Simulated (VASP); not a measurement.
Write the native input for VASP 6.6.1 that does the following.

| Quantity | Value |
| --- | --- |
| Task | relaxation of cell and atoms |
| Functional | PBE |
| Potentials or basis | VASP PAW PBE potentials, release 64 (Ti_sv, Br) |
| Cutoff | 600 eV |
| k mesh | 6 × 6 × 6 |
| Occupations | gaussian, width 0.1 eV |
| Spin | collinear spin |
| Starting moments | [0.69, 0.0] μB |
| Dipole correction | no |
| Further INCAR settings | ALGO = Normal; EDIFF = 1e-06; IBRION = 2; EDIFFG = -0.04; NSW = 90; ISIF = 3 |

The structure of TiBr lies in POSCAR:

```
TiBr
1.0
    3.2868491257      0.0000000000      0.0000000000
    0.0000000000      3.2868491257      0.0000000000
    0.0000000000      0.0000000000      3.2868491257
Ti Br
1 1
Direct
    0.0000000000      0.0000000000      0.0000000000
    0.5000000000      0.5000000000      0.5000000000
```

The cell was generated, and may not be a known phase.

One way to write it, as run:

INCAR

```
SYSTEM = TiBr
ALGO = Normal
EDIFF = 1E-6
EDIFFG = -0.04
ENCUT = 600
GGA = PE
IBRION = 2
ISIF = 3
ISMEAR = 0
ISPIN = 2
LASPH = .True.
LCHARG = .False.
LMAXMIX = 4
LORBIT = 11
LREAL = .False.
LWAVE = .False.
MAGMOM = 0.69 0
NELM = 150
NSW = 90
PREC = Accurate
SIGMA = 0.1
```

KPOINTS

```
k-points
0
Gamma
  6 6 6
  0 0 0
```

Potentials or basis: VASP PAW PBE potentials, release 64 (Ti_sv, Br).

The run is started by

```sh
$ cat potpaw_PBE.64/Ti_sv/POTCAR potpaw_PBE.64/Br/POTCAR > POTCAR
$ mpirun -np 1 vasp_std > vasp.out
```

Results of the run:

| Item | Value |
| --- | --- |
| Relaxed volume | 17.61 Å³/atom |
| Relaxed cell | a = 3.278 Å, b = 3.278 Å, c = 3.278 Å, α = 90.00°, β = 90.00°, γ = 90.00° |
| Space group after relaxing (to 0.1 Å) | Pm-3m (No. 221) |
| Energy gained by relaxing | 0.2 meV/atom |
| Ionic steps | 2 |
| Pressure after relaxing | 0.1 GPa |
| Net moment | 0.94 μB per cell |
| Site moments | Ti +0.69; Br -0.01 μB |
| Valence electrons inside the program's atomic spheres | Ti 10.24; Br 4.90 |

Wall time 22 s on 1 thread of Intel(R) Xeon(R) 6975P-C (Granite Rapids) (shared host), peak memory 0.18 GiB.
